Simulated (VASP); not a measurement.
# Fe (Im-3m) in VASP: notebook, part 2 of 2

VASP 6.6.1. The steps go on from the part before.

### 3 Single point, LDA

The input, INCAR:

```
SYSTEM = Fe
ALGO = Normal
EDIFF = 1E-6
ENCUT = 600
GGA = CA
GGA_COMPAT = .False.
ISIF = 2
ISMEAR = -1
LASPH = .True.
LCHARG = .False.
LREAL = .False.
LWAVE = .False.
NBANDS = 10
NELM = 120
PREC = Accurate
SIGMA = 1.0
```

The input, KPOINTS:

```
k-points
0
Gamma
  16 16 16
  0 0 0
```

The input, POSCAR:

```
Fe
1.0
   -1.3498227879      1.3498227879      1.3498227879
    1.3498227879     -1.3498227879      1.3498227879
    1.3498227879      1.3498227879     -1.3498227879
Fe
1
Direct
    0.0000000000      0.0000000000      0.0000000000
```

Potentials or basis: VASP PAW LDA potentials, release 64 (Fe).

Launch:

```sh
> cat potpaw_LDA.64/Fe/POTCAR > POTCAR
> mpirun -np 1 vasp_std > vasp.out
```

OUTCAR:

```text
SYSTEM = Fe
   EDIFF = 1E-6
   ENCUT = 600
   GGA = CA
   ISIF = 2
   ISMEAR = -1
   LASPH = .True.
   LREAL = .False.
   NELM = 120
   PREC = Accurate

 ion  position               nearest neighbor table
   1  0.000  0.000  0.000-

  LATTYP: Found a body centered cubic cell.
 ALAT       =     2.6996455758

  Lattice vectors:

 A1 = (  -1.3498227879,   1.3498227879,   1.3498227879)
 A2 = (   1.3498227879,  -1.3498227879,   1.3498227879)
 A3 = (   1.3498227879,   1.3498227879,  -1.3498227879)

Analysis of symmetry for initial positions (statically):
=====================================================================
 Subroutine PRICEL returns:
 Original cell was already a primitive cell.

 Routine SETGRP: Setting up the symmetry group for a
 body centered cubic supercell.

 Subroutine GETGRP returns: Found 48 space group operations
 (whereof 48 operations were pure point group operations)
 out of a pool of 48 trial point group operations.

The static configuration has the point symmetry O_h .

Analysis of symmetry for dynamics (positions and initial velocities):
=====================================================================
[... 156 lines left out ...]

 val. band max:        7.6571294992   @ k =   0.1875   0.1875   0.1250
 cond. band min:       7.6624427356   @ k =   0.3750   0.1875   0.0625
 fundamental gap:      0.0053132364
 Fermi energy:         7.6620120593

 k-point     1 :       0.0000    0.0000    0.0000
  band No.  band energies     occupation
      1      -1.8707      1.99986
      2       5.6045      1.77341
      3       5.6045      1.77341
      4       5.6045      1.77341
      5       7.5516      1.05514
      6       7.5516      1.05514
      7      33.6736      0.00000
      8      33.6736      0.00000
      9      33.6736      0.00000
     10      39.9993      0.00000
[... 287 lines left out ...]
 k-point    24 :       0.2500    0.1875    0.0000
  band No.  band energies     occupation
      1       2.6912      1.98622
      2       4.3783      1.92773
      3       4.9254      1.87831
      4       7.2406      1.20765
      5       7.9427      0.86057
      6       9.6551      0.23986
      7      21.4239      0.00000
      8      23.5650      0.00000
      9      30.0310      0.00000
     10      35.4133      0.00000

 [... further k-points ...]
[... 5 lines left out ...]
  --------------------------------------------------------------------------------------
  -------------------------------------------------------------------------------------
  Total        2.1980192      2.1980192      2.1980192     -0.0000000      0.0000000      0.0000000
  in kB      357.9742575    357.9742575    357.9742575     -0.0000000      0.0000000      0.0000000
  external PRESSURE =     357.9742575 kB  Pullay stress =       0.0000000 kB

 VOLUME and BASIS-vectors are now :
 -----------------------------------------------------------------------------
  energy-cutoff  :      600.00
  volume of cell :        9.84
      direct lattice vectors                 reciprocal lattice vectors
    -1.349822788  1.349822788  1.349822788     0.000000000  0.370418995  0.370418995
     1.349822788 -1.349822788  1.349822788     0.370418995  0.000000000  0.370418995
     1.349822788  1.349822788 -1.349822788     0.370418995  0.370418995  0.000000000

 POSITION                                       TOTAL-FORCE (eV/Angst)
 -----------------------------------------------------------------------------------
      0.00000      0.00000      0.00000         0.000000     -0.000000     -0.000000
 -----------------------------------------------------------------------------------
    total drift:                                0.000000     -0.000000      0.000000

  FREE ENERGIE OF THE ION-ELECTRON SYSTEM (eV)
  ---------------------------------------------------
  free  energy   TOTEN  =       -11.6845903215 eV

  energy  without entropy=       -7.3995308950  energy(sigma->0) =       -9.54206061
```

OSZICAR:

```text
N       E                     dE             d eps       ncg     rms          rms(c)
DAV:   1     0.180192119198E+02    0.18019E+02   -0.47547E+03  3020   0.124E+03
DAV:   2    -0.122690962004E+02   -0.30288E+02   -0.28254E+02  2920   0.146E+02
DAV:   3    -0.128873162591E+02   -0.61822E+00   -0.61347E+00  3192   0.267E+01
DAV:   4    -0.128902942095E+02   -0.29780E-02   -0.29774E-02  3124   0.167E+00
DAV:   5    -0.128903170410E+02   -0.22832E-04   -0.22830E-04  3166   0.144E-01    0.137E+01
DAV:   6    -0.117898829882E+02    0.11004E+01   -0.80985E+00  3132   0.487E+01    0.338E+00
DAV:   7    -0.117085839465E+02    0.81299E-01   -0.37644E-01  3184   0.107E+01    0.211E+00
DAV:   8    -0.116861949492E+02    0.22389E-01   -0.14790E-02  4340   0.106E+00    0.471E-01
DAV:   9    -0.116845689446E+02    0.16260E-02   -0.68211E-04  3048   0.321E-01    0.631E-02
DAV:  10    -0.116845901661E+02   -0.21221E-04   -0.58983E-06  3272   0.253E-02    0.713E-03
DAV:  11    -0.116845903215E+02   -0.15539E-06   -0.66662E-08  1618   0.226E-03
   1 F= -.11684590E+02 E0= -.95420606E+01  d E =-.428506E+01
```

Wall time 6.3 s (1 thread of Intel Xeon 6975P-C (Granite Rapids), shared host); peak memory 0.13 GiB.

Results:

```yaml
Free_energy: -11.6846 eV
Pressure: 35.8 GPa
Band_gap_on_the_k_mesh: zero (band 4 reaches 8.79 eV, above the bottom of band 5 at 6.46 eV)
```

Levels at points of the mesh, in eV from the Fermi level:
```tsv
k point	band 1	band 2	band 3	band 4	band 5	band 6	band 7	band 8
(0.00, 0.00, 0.00)	-9.53	-2.06	-2.06	-2.06	-0.11	-0.11	26.01	26.01
(0.50, 0.00, 0.00)	-5.51	-3.52	-0.12	0.18	0.28	1.49	9.10	19.28
(0.50, 0.50, 0.50)	-5.29	-5.29	1.13	1.13	1.13	10.79	10.79	10.79
```

Caveat: the run has no spin polarisation.

### 4 Single point, LDA

The input, INCAR:

```
SYSTEM = Fe
PREC = Accurate
ENCUT = 600
EDIFF = 1E-6
ISMEAR = 0
SIGMA = 0.01
LREAL = .False.
LASPH = .True.
NELM = 120
ALGO = Normal
ISIF = 2
LWAVE = .False.
LCHARG = .False.
GGA = CA
NBANDS = 10
GGA_COMPAT = .False.
```

The input, KPOINTS:

```
regular mesh
0
Gamma
  16 16 16
  0 0 0
```

POSCAR is that of step 3.

Launch:

```sh
> cat potpaw_LDA.64/Fe/POTCAR > POTCAR
> mpirun -np 1 vasp_std > vasp.out
```

Wall time 6.4 s (1 thread of Intel Xeon 6975P-C (Granite Rapids), shared host); peak memory 0.13 GiB.

Results (log left out):

```yaml
Free_energy: -8.9780 eV
Pressure: -1.5 GPa
Band_gap_on_the_k_mesh: zero (band 4 reaches 8.50 eV, above the bottom of band 5 at 6.21 eV)
```

Levels at points of the mesh, in eV from the Fermi level:
```
           k point  band 1  band 2  band 3  band 4  band 5  band 6  band 7  band 8
(0.00, 0.00, 0.00)   -9.23   -1.97   -1.97   -1.97   -0.08   -0.08   26.36   26.36
(0.50, 0.00, 0.00)   -5.32   -3.41   -0.08    0.21    0.57    1.51    9.24   19.60
(0.50, 0.50, 0.50)   -5.14   -5.14    1.16    1.16    1.16   11.07   11.07   11.07
```

Caveat: the run has no spin polarisation. Spin polarisation is off, so any magnetic state and its effect on volume and gap are missing.

### 5 Single point, LDA

The input, INCAR:

```
ALGO     = Normal         # electronic algorithm
EDIFF    = 1E-6           # SCF threshold, eV
ENCUT    = 600            # plane-wave cutoff, eV
GGA      = CA             # functional
GGA_COMPAT= F            
ISIF     = 2              # what is computed and relaxed
ISMEAR   = 0              # smearing method
LASPH    = T              # aspherical terms in the spheres
LCHARG   = F              # write CHGCAR
LREAL    = F              # projectors in reciprocal space
LWAVE    = F              # write WAVECAR
NBANDS   = 10             # bands
NELM     = 120            # most SCF steps
PREC     = Accurate       # precision mode
SIGMA    = 0.03           # smearing width, eV
```

The input, KPOINTS:

```
k-points
0
Gamma
  16 16 16
```

POSCAR is that of step 4.

Launch:

```sh
> cat potpaw_LDA.64/Fe/POTCAR > POTCAR
> mpirun -np 1 vasp_std > vasp.out
```

Wall time 6.5 s (1 thread of Intel Xeon 6975P-C (Granite Rapids), shared host); peak memory 0.13 GiB.

The run converged. Its results:

```yaml
Free_energy: -8.9787 eV
Pressure: -1.5 GPa
Band_gap_on_the_k_mesh: zero (band 4 reaches 8.50 eV, above the bottom of band 5 at 6.21 eV)
```

Levels at points of the mesh, in eV from the Fermi level:
```
           k point  band 2  band 3  band 4  band 5  band 6  band 7
(0.00, 0.00, 0.00)   -1.97   -1.97   -1.97   -0.08   -0.08   26.35
(0.50, 0.00, 0.00)   -3.41   -0.08    0.20    0.57    1.51    9.24
(0.50, 0.50, 0.50)   -5.15    1.16    1.16    1.16   11.07   11.07
```

Caveat: the run has no spin polarisation.

### 6 The runs side by side

| smearing | gap on the mesh (eV) | pressure (GPa) |
| --- | --- | --- |
| fermi-dirac 0.6 eV | none | 16.5 |
| fermi-dirac 1 eV | none | 35.8 |
| gaussian 0.01 eV | none | -1.5 |
| gaussian 0.03 eV | none | -1.5 |

Alike in all rows: task single point; level LDA; potentials or basis VASP PAW LDA potentials, release 64 (Fe); no spin polarisation; cell as given; k mesh 16 × 16 × 16; cutoff (eV) 600.

Every run on the cell as given and a fine mesh finds a metal.

Caveats: the run has no spin polarisation.

Total energies depend on the potentials used, so only differences within one code and one set of settings carry meaning.
